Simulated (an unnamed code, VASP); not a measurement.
## Hg in VASP and in the unnamed code

```
CELL_PARAMETERS angstrom
3.00886 0.00000 0.00000
0.00000 3.00886 0.00000
0.00000 0.00000 3.00886
ATOMIC_POSITIONS crystal
Hg 0.00000 0.00000 0.00000
```

Alike in both runs: task single point; functional r2SCAN; k mesh 12 × 12 × 12; occupations fermi-dirac, width 0.1 eV; no spin polarisation.

|  | VASP | unnamed code |
| --- | --- | --- |
| version | VASP 6.6.1 | unnamed code |
| potentials or method | VASP PAW PBE potentials, release 64 (Hg) | plane waves (500 eV) with PAW, scalar-relativistic |
| plane-wave cutoff (eV) | 520 | 500 |
| valence electrons in the cell | 12 | 20 |

```csv
,VASP,unnamed code,unnamed code less VASP
pressure (GPa),0.5,0.1,-0.38
```

VASP's potentials were made for PBE, not for r2SCAN. VASP's potentials hold 12 valence electrons a cell and the unnamed code's 20, so a difference there can come from the potentials and not from the codes.

Spin-orbit coupling is off throughout.

Cost of the runs:

- unnamed code: 8.3 s of wall time on 1 thread of an Intel Xeon Platinum 8259CL (Skylake/Cascade Lake), started by `dft run input.yaml --threads 1 --pin off --max-ram 3584MiB --backend cpu --events-out ev --progress --plain --runs-dir out`.

Each time is that of a single run on a shared host, so it is rough. A time includes anything else that the run computed. The unnamed code was a development build.
